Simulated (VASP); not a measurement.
# NdMo in VASP: notebook

Runs on NdMo. Level: PBE. Tasks: single point, relaxation of shape and atoms at fixed volume.

All numbers are computed with VASP 6.6.1; they aren't measurements. Logs are shortened: lines on timing, memory, paths and dates and some standing lists are left out, and cuts for length are marked.

## 1. The cell of the first run

The typed cell holds 2 atoms: a = 3.570 Å, b = 3.570 Å, c = 3.570 Å, α = 85.82°, β = 85.82°, γ = 85.82°.

The cell was generated, and may not be a known phase.

## 2. Single point, PBE

The input, INCAR:

```
PREC = Accurate
ENCUT = 600
EDIFF = 1E-6
ISMEAR = 0
SIGMA = 0.2
LREAL = F
LASPH = T
NELM = 200
ALGO = Normal
ISIF = 2
LWAVE = F
LCHARG = T
GGA = PE
LELF = T
LVHAR = T
NBANDS = 21
GGA_COMPAT = F
LMAXMIX = 6
```

The input, KPOINTS:

```
Automatic mesh
0
Gamma
  6 6 6
```

The input, POSCAR:

```
NdMo
1.0
    2.4306629183      1.4033438902      2.2062331660
   -2.4306629183      1.4033438902      2.2062331660
    0.0000000000     -2.8066877804      2.2062331660
Nd Mo
1 1
Direct
    0.7091431363      0.7091431363      0.7091431363
    0.2087193337      0.2087193337      0.2087193337
```

Potentials or basis: VASP PAW PBE potentials, release 64 (Nd, Mo_sv).

The run is started by

```sh
cat potpaw_PBE.64/Nd/POTCAR potpaw_PBE.64/Mo_sv/POTCAR > POTCAR
mpirun -np 1 vasp_std > vasp.out
```

OUTCAR:

```text
PREC = Accurate
   ENCUT = 600
   EDIFF = 1E-6
   ISMEAR = 0
   LREAL = F
   LASPH = T
   NELM = 200
   ISIF = 2
   GGA = PE

 ion  position               nearest neighbor table
   1  0.709  0.709  0.709-   2 3.01   2 3.01   2 3.01   2 3.02   2 3.02   2 3.02   2 3.31   2 3.31

   2  0.209  0.209  0.209-   1 3.01   1 3.01   1 3.01   1 3.02   1 3.02   1 3.02   1 3.31   1 3.31

  LATTYP: Found a trigonal (rhomboedric) cell.
 ALAT       =     3.5700085545
 COS(alpha) =     0.0728693190

  Lattice vectors:

 A1 = (   2.4306629183,   1.4033438902,   2.2062331660)
 A2 = (  -2.4306629183,   1.4033438902,   2.2062331660)
 A3 = (   0.0000000000,  -2.8066877804,   2.2062331660)

Analysis of symmetry for initial positions (statically):
=====================================================================
 Subroutine PRICEL returns:
 Original cell was already a primitive cell.

 Routine SETGRP: Setting up the symmetry group for a
 trigonal (rhombohedral) supercell.

 Subroutine GETGRP returns: Found  6 space group operations
 (whereof  6 operations were pure point group operations)
 out of a pool of 12 trial point group operations.

The static configuration has the point symmetry C_3v.

Analysis of symmetry for dynamics (positions and initial velocities):
=====================================================================
 Subroutine PRICEL returns:
 Original cell was already a primitive cell.

 Routine SETGRP: Setting up the symmetry group for a
 trigonal (rhombohedral) supercell.

 Subroutine GETGRP returns: Found  6 space group operations
 (whereof  6 operations were pure point group operations)
 out of a pool of 12 trial point group operations.

The dynamic configuration has the point symmetry C_3v.

 Subroutine INISYM returns: Found  6 space group operations
 (whereof  6 operations are pure point group operations),
 and found     1 'primitive' translations

----------------------------------------------------------------------------------------

                                     Primitive cell

  volume of cell :      45.1535

  direct lattice vectors                    reciprocal lattice vectors
     2.430662918  1.403343890  2.206233166     0.205705199  0.118763952  0.151087083
    -2.430662918  1.403343890  2.206233166    -0.205705199  0.118763952  0.151087083
     0.000000000 -2.806687780  2.206233166     0.000000000 -0.237527904  0.151087083

[... 79 lines left out ...]
   LSORBIT =      F    spin-orbit coupling
   LASPH  =      T    aspherical Exc in radial PAW
   ENCUT  =  600.0 eV  44.10 Ry    6.64 a.u.   7.13  7.13  7.13*2*pi/ulx,y,z
   NELM   =    200;   NELMIN=  2; NELMDL= -5     # of ELM steps
   EDIFF  = 0.1E-05   stopping-criterion for ELM
   LREAL  =      F    real-space projection
   EDIFFG = 0.1E-04   stopping-criterion for IOM
   NSW    =      0    number of steps for IOM
   IBRION =     -1    ionic relax: 0-MD 1-quasi-New 2-CG
   NFREE  =      0    steps in history (QN), initial steepest desc. (CG)
   ISIF   =      2    stress and relaxation
   ISYM   =      2    0-nonsym 1-usesym 2-fastsym
   POTIM  = 0.5000    time-step for ionic-motion
   TEBEG  =    0.0;   TEEND  =   0.0 temperature during run
   PSTRESS=    0.0 pullay stress
   NELECT =      28.0000    total number of electrons
   NUPDOWN=      -1.0000    fix difference up-down
   EMIN   =  10.00;   EMAX   =-10.00  energy-range for DOS
   EFERMI =   0.00;   METHOD = LEGACY
   ISMEAR =     0;   SIGMA  =   0.20  broadening in eV -4-tet -1-fermi 0-gaus
   EFERMI_NEDOS =   21; number of points for ismear=-14 and -15
   IALGO  =     38    algorithm
   IMIX   =      4    mixing-type and parameters
     AMIX     =   0.40;   BMIX     =  1.00
     AMIX_MAG =   1.60;   BMIX_MAG =  1.00
  volume/ion in A,a.u.               =      22.58       152.36
  Fermi-wavevector in a.u.,A,eV,Ry     =   1.396037  2.638128 26.516667  1.948920
  Thomas-Fermi vector in A             =   2.519431
   LORBIT       =      0    0 simple, 1 ext, 2 COOP (PROOUT), +10 PAW based schemes
   GGA     = PE    functional components
   LHFCALC =     F    Hartree Fock is set to
   AEXX    =    0.0000 exact exchange contribution
   IVDW    =     0    specifies the selected vdW correction
   LEPSILON=     F    determine dielectric tensor
   LRPA    =     F    only Hartree local field effects (RPA)
 non-spin polarized calculation
 Gauss-broadening in eV      SIGMA  =   0.20
  energy-cutoff  :      600.00
  volume of cell :       45.15
 maximum number of plane-waves:      1524
 NGX is ok and might be reduce to    30

 number of electron      27.9999996 magnetization

 Free energy of the ion-electron system (eV)
  ---------------------------------------------------
  ext. energy  EPLUGINS =         0.00000000
  ---------------------------------------------------
  free energy    TOTEN  =       -15.10802904 eV

  energy without entropy =      -14.85809077  energy(sigma->0) =      -14.98305991

 E-fermi :   7.3824     XC(G=0): -11.6689

 val. band max:        7.3776331556   @ k =   0.5000   0.1667   0.0000
 cond. band min:       7.3833969353   @ k =   0.5000   0.5000   0.0000
 fundamental gap:      0.0057637797
 Fermi energy:         7.3824337532

 k-point     1 :       0.0000    0.0000    0.0000
  band No.  band energies     occupation
      1     -52.8551      2.00000
      2     -29.0606      2.00000
      3     -26.9365      2.00000
      4     -26.9365      2.00000
      5     -26.9338      2.00000
      6      -9.9830      2.00000
[... 565 lines left out ...]
     20       8.3077      0.00000
     21       9.2098      0.00000

 [... further k-points ...]

------------------------ aborting loop because EDIFF is reached ----------------------------------------

  FORCE on cell =-STRESS in cart. coord.  units (eV):
  Direction    XX          YY          ZZ          XY          YZ          ZX
  --------------------------------------------------------------------------------------
  -------------------------------------------------------------------------------------
  Total       -2.8630681     -2.8630681     -2.5753388      0.0000000      0.0000000      0.0000000
  in kB     -101.5899531   -101.5899531    -91.3804840      0.0000000      0.0000000      0.0000000
  external PRESSURE =     -98.1867967 kB  Pullay stress =       0.0000000 kB

 VOLUME and BASIS-vectors are now :
 -----------------------------------------------------------------------------
  energy-cutoff  :      600.00
  volume of cell :       45.15
      direct lattice vectors                 reciprocal lattice vectors
     2.430662918  1.403343890  2.206233166     0.205705199  0.118763952  0.151087083
    -2.430662918  1.403343890  2.206233166    -0.205705199  0.118763952  0.151087083
     0.000000000 -2.806687780  2.206233166     0.000000000 -0.237527904  0.151087083

 POSITION                                       TOTAL-FORCE (eV/Angst)
 -----------------------------------------------------------------------------------
      0.00000      0.00000      4.69361         0.000000      0.000000     -0.003281
      0.00000      0.00000      1.38145         0.000000      0.000000      0.003281
 -----------------------------------------------------------------------------------
    total drift:                                0.000000     -0.000000     -0.000026

  FREE ENERGIE OF THE ION-ELECTRON SYSTEM (eV)
  ---------------------------------------------------
  free  energy   TOTEN  =       -15.1080290408 eV

  energy  without entropy=      -14.8580907712  energy(sigma->0) =      -14.98305991
```

stdout:

```text
POSCAR found type information on POSCAR NdMo
 POSCAR found :  2 types and       2 ions
 scaLAPACK will be used
 LDA part: xc-table for (Slater+PW92), standard interpolation
 POSCAR, INCAR and KPOINTS ok, starting setup
 FFT: planning ... GRIDC
 FFT: planning ... GRID_SOFT
 FFT: planning ... GRID
 WAVECAR not read
 entering main loop
```

It took 51 s on 1 thread of Intel Xeon (Emerald Rapids), shared host; peak memory 0.21 GiB.

What came out:

```yaml
Free_energy: -15.1080 eV
Pressure: -9.8 GPa
Largest_force: 0.003 eV/Å
Band_gap_on_the_k_mesh: zero (bands 14 and 15 overlap by 0.17 eV)
```

Forces on the atoms (eV/Å):
```
Nd   0.000  0.000 -0.003
Mo   0.000  0.000  0.003
```

Levels at points of the mesh, in eV from the Fermi level:
```
           k point  band 12  band 13  band 14  band 15  band 16  band 17
(0.00, 0.00, 0.00)    -0.10    -0.10     0.13     0.15     0.15     0.21
(0.50, 0.00, 0.00)    -0.52    -0.33    -0.29    -0.04     0.35     0.35
(0.50, 0.50, 0.00)    -1.05     0.00     0.04     0.18     0.18     0.24
(0.50, 0.50, 0.50)    -0.16    -0.04     0.03     0.03     0.13     0.13
```

Caveat: the cell stands under tension; spin-orbit coupling is left out, which moves the levels of the heavy elements; semilocal functionals describe open f shells poorly, which spoils levels, moments and volumes. Spin polarisation is off, so any magnetic state and its effect on volume and gap are missing.

## 3. Relaxation of shape and atoms at fixed volume, PBE (29.28 Å³/atom)

The input, INCAR:

```
  PREC = Accurate
  ENCUT = 500
  EDIFF = 1E-7
  ISMEAR = 0
  SIGMA = 0.1
  LREAL = F
  LASPH = T
  NELM = 200
  ALGO = Normal
  ISIF = 4
  LWAVE = F
  LCHARG = F
  GGA = PE
  IBRION = 2
  NSW = 50
  EDIFFG = -0.01
  GGA_COMPAT = F
  NELMIN = 4
  LMAXMIX = 6
```

The input, KPOINTS:

```
regular mesh
0
Gamma
  12 12 12
```

The input, POSCAR:

```
NdMo
1.0
    2.1962302037      1.2679940993      7.0103325971
   -2.1962302037      1.2679940993      7.0103325971
    0.0000000000     -2.5359881986      7.0103325971
Nd Mo
2 2
Direct
    0.0962230140      0.0962230140      0.0962230140
    0.9037769860      0.9037769860      0.9037769860
    0.6798960940      0.6798960940      0.6798960940
    0.3201039060      0.3201039060      0.3201039060
```

Potentials or basis: VASP PAW PBE potentials, release 64 (Nd_3, Mo_sv), 4f in core.

The run is started by

```sh
cat potpaw_PBE.64/Nd_3/POTCAR potpaw_PBE.64/Mo_sv/POTCAR > POTCAR
mpirun -np 1 vasp_std > vasp.out
```

It took 59 min on 1 thread of Intel Xeon 6975P-C (Granite Rapids), shared host; peak memory 0.84 GiB.

The run converged. Its results:

| Item | Value |
| --- | --- |
| Free energy | -29.8980 eV |
| Energy gained by relaxing | 5.2 meV/atom |
| Ionic steps | 6 |
| Pressure after relaxing | -2.8 GPa |
| Largest force after relaxing | 0.007 eV/Å |
| Band gap on the k mesh | zero (bands 25 and 26 overlap by 0.70 eV) |

Forces on the atoms (eV/Å):
```
Nd   0.000  0.000 -0.007
Nd   0.000  0.000  0.007
Mo   0.000  0.000  0.001
Mo   0.000  0.000 -0.001
```

The path:
| step | energy change (eV) | largest force (eV/Å) | pressure (GPa) | volume (Å³) |
| --- | --- | --- | --- | --- |
| 1 | 0.0000 | 0.2573 | -4.39 | 117.13 |
| 2 | -0.0095 | 0.1924 | -3.97 | 117.13 |
| 3 | -0.0188 | 0.1475 | -2.65 | 117.13 |
| 4 | -0.0193 | 0.1118 | -2.89 | 117.13 |
| 5 | -0.0206 | 0.0362 | -2.82 | 117.13 |
| 6 | -0.0208 | 0.0072 | -2.79 | 117.13 |

Final structure:
```
Nd Mo
1.0
     2.17352    1.25488    7.15758
    -2.17352    1.25488    7.15758
     0.00000   -2.50977    7.15758
Nd Mo
2 2
Direct
  0.09387 0.09387 0.09387
  0.90613 0.90613 0.90613
  0.67941 0.67941 0.67941
  0.32059 0.32059 0.32059
```

Levels at points of the mesh, in eV from the Fermi level:
```csv
k point,band 22,band 23,band 24,band 25,band 26,band 27,band 28,band 29
"(0.00, 0.00, 0.00)",-1.10,-1.10,-0.81,-0.81,0.28,0.66,0.88,0.88
"(0.50, 0.00, 0.00)",-1.66,-1.27,-0.56,0.12,1.05,1.14,1.44,1.66
"(0.50, 0.50, 0.00)",-1.61,-1.38,-0.72,0.25,0.84,0.85,1.42,1.66
"(0.50, 0.50, 0.50)",-1.05,-1.05,-0.69,-0.69,0.41,0.55,0.55,1.81
```

Caveat: spin-orbit coupling is left out, which moves the levels of the heavy elements; the 4f electrons are frozen in the core, so they carry no moment and show no levels. Spin polarisation is off, so any magnetic state and its effect on volume and gap are missing.

## 4. Single point, PBE

The input, INCAR:

```
PREC = Accurate
ENCUT = 500
EDIFF = 1E-6
ISMEAR = 0
SIGMA = 0.2
LREAL = F
LASPH = T
NELM = 200
ALGO = Normal
ISIF = 2
LWAVE = F
LCHARG = T
GGA = PE
LELF = T
LVHAR = T
NBANDS = 20
GGA_COMPAT = F
LMAXMIX = 6
```

The input, KPOINTS:

```
Automatic mesh
0
Gamma
  6 6 6
```

The input, POSCAR:

```
NdMo
1.0
    2.4306629183      1.4033438902      2.2062331660
   -2.4306629183      1.4033438902      2.2062331660
    0.0000000000     -2.8066877804      2.2062331660
Nd Mo
1 1
Direct
    0.7091431363      0.7091431363      0.7091431363
    0.2087193337      0.2087193337      0.2087193337
```

The run is started by

```sh
cat potpaw_PBE.64/Nd_3/POTCAR potpaw_PBE.64/Mo_sv/POTCAR > POTCAR
mpirun -np 1 vasp_std > vasp.out
```

Wall time 17 s (1 thread of Intel Xeon Platinum 8488C (Sapphire Rapids), shared host); peak memory 0.17 GiB.

The run converged. Its results:

* Free energy: -14.0544 eV
* Pressure: 0.5 GPa
* Largest force: 0.015 eV/Å
* Band gap on the k mesh: zero (an odd number of electrons rules out a gap without spin polarisation)

Forces on the atoms (eV/Å):
```
Nd   0.000  0.000 -0.015
Mo   0.000  0.000  0.015
```

Stress tensor (GPa, compression positive):
```
0.69 0.00 0.00
0.00 0.69 0.00
0.00 0.00 0.19
```

Levels at points of the mesh, in eV from the Fermi level:
| k point | band 9 | band 10 | band 11 | band 12 | band 13 | band 14 | band 15 | band 16 | band 17 | band 18 |
| --- | --- | --- | --- | --- | --- | --- | --- | --- | --- | --- |
| (0.00, 0.00, 0.00) | -4.59 | -2.99 | -2.99 | -0.24 | -0.24 | 0.74 | 3.70 | 3.70 | 6.16 | 7.58 |
| (0.50, 0.00, 0.00) | -1.49 | -1.38 | -1.32 | 0.26 | 0.41 | 0.43 | 0.84 | 2.61 | 2.62 | 2.74 |
| (0.50, 0.50, 0.00) | -3.34 | -2.52 | -1.38 | -1.22 | 1.75 | 2.13 | 2.78 | 3.66 | 4.34 | 6.56 |
| (0.50, 0.50, 0.50) | -1.06 | -0.57 | -0.39 | -0.39 | -0.06 | -0.06 | 1.82 | 1.82 | 5.68 | 7.67 |

Caveat: spin-orbit coupling is left out, which moves the levels of the heavy elements; the 4f electrons are frozen in the core, so they carry no moment and show no levels.

## 5. Single point, PBE

The input, INCAR:

```
PREC     = Accurate       # precision mode
ENCUT    = 500            # plane-wave cutoff, eV
EDIFF    = 1E-6           # SCF threshold, eV
ISMEAR   = 0              # smearing method
SIGMA    = 0.2            # smearing width, eV
LREAL    = F              # projectors in reciprocal space
LASPH    = T              # aspherical terms in the spheres
NELM     = 200            # most SCF steps
ALGO     = Normal         # electronic algorithm
ISIF     = 2              # what is computed and relaxed
LWAVE    = F              # write WAVECAR
LCHARG   = T              # write CHGCAR
GGA      = PE             # functional
LELF     = T              # ELF
LVHAR    = T            
NBANDS   = 20             # bands
GGA_COMPAT= F            
LMAXMIX  = 6              # l up to which the mixer works
```

KPOINTS is that of step 4.

The input, POSCAR:

```
NdMo
1.0
    2.4446470751      1.4114176469      2.1846906316
   -2.4446470751      1.4114176469      2.1846906316
    0.0000000000     -2.8228352938      2.1846906316
Nd Mo
1 1
Direct
    0.5000000000      0.5000000000      0.5000000000
    0.0000000000      0.0000000000      0.0000000000
```

The run is started by

```sh
cat potpaw_PBE.64/Nd_3/POTCAR potpaw_PBE.64/Mo_sv/POTCAR > POTCAR
mpirun -np 1 vasp_std > vasp.out
```

Wall time 16 s (1 thread of Intel Xeon Platinum 8488C (Sapphire Rapids), shared host); peak memory 0.17 GiB.

It converged, with:

- Free energy: -14.0557 eV
- Pressure: 0.4 GPa
- Band gap on the k mesh: zero (an odd number of electrons rules out a gap without spin polarisation)

Stress tensor (GPa, compression positive):
```
0.49 0.00 0.00
0.00 0.49 0.00
0.00 0.00 0.27
```

Levels at points of the mesh, in eV from the Fermi level:
```tsv
k point	band 9	band 10	band 11	band 12	band 13	band 14	band 15	band 16	band 17	band 18
(0.00, 0.00, 0.00)	-4.60	-2.99	-2.99	-0.17	-0.17	0.67	3.64	3.64	6.28	7.49
(0.50, 0.00, 0.00)	-1.49	-1.39	-1.32	0.25	0.40	0.41	0.84	2.58	2.61	2.69
(0.50, 0.50, 0.00)	-3.35	-2.53	-1.37	-1.22	1.76	2.12	2.81	3.57	4.30	6.61
(0.50, 0.50, 0.50)	-1.02	-0.54	-0.45	-0.45	-0.10	-0.10	1.84	1.84	5.66	7.69
```

Caveat: spin-orbit coupling is left out, which moves the levels of the heavy elements; the 4f electrons are frozen in the core, so they carry no moment and show no levels.

## 6. The runs side by side

```csv
task,potentials or basis,cell,k mesh,cutoff (eV),smearing,gap on the mesh (eV),pressure (GPa),largest force (eV/Å)
single point,"VASP PAW PBE potentials, release 64 (Nd, Mo_sv)","a = 3.570 Å, angles 85.8°, 2 atoms, atomic positions A",6 × 6 × 6,600,gaussian 0.2 eV,none,-9.8,-
relaxation of shape and atoms at fixed volume,"VASP PAW PBE potentials, release 64 (Nd_3, Mo_sv), 4f in core","relaxed from a = 7.455 Å, angles 34.3°, 4 atoms, atomic positions B",12 × 12 × 12,500,gaussian 0.1 eV,none,-2.8,0.01
single point,"VASP PAW PBE potentials, release 64 (Nd_3, Mo_sv), 4f in core","a = 3.570 Å, angles 85.8°, 2 atoms, atomic positions A",6 × 6 × 6,500,gaussian 0.2 eV,none,0.5,0.02
single point,"VASP PAW PBE potentials, release 64 (Nd_3, Mo_sv), 4f in core","a = 3.569 Å, angles 86.5°, 2 atoms, atomic positions C",6 × 6 × 6,500,gaussian 0.2 eV,none,0.4,-
```

Alike in all rows: level PBE; no spin polarisation.

Caveats: spin-orbit coupling is left out, which moves the levels of the heavy elements; the 4f electrons are frozen in the core, so they carry no moment and show no levels (at least some runs); the cell stands under tension (at least some runs); semilocal functionals describe open f shells poorly, which spoils levels, moments and volumes (at least some runs).

Absolute energies hang on the potentials; compare differences alone.

The gap in the log of VASP goes by the Fermi energy; the results here count the filled bands.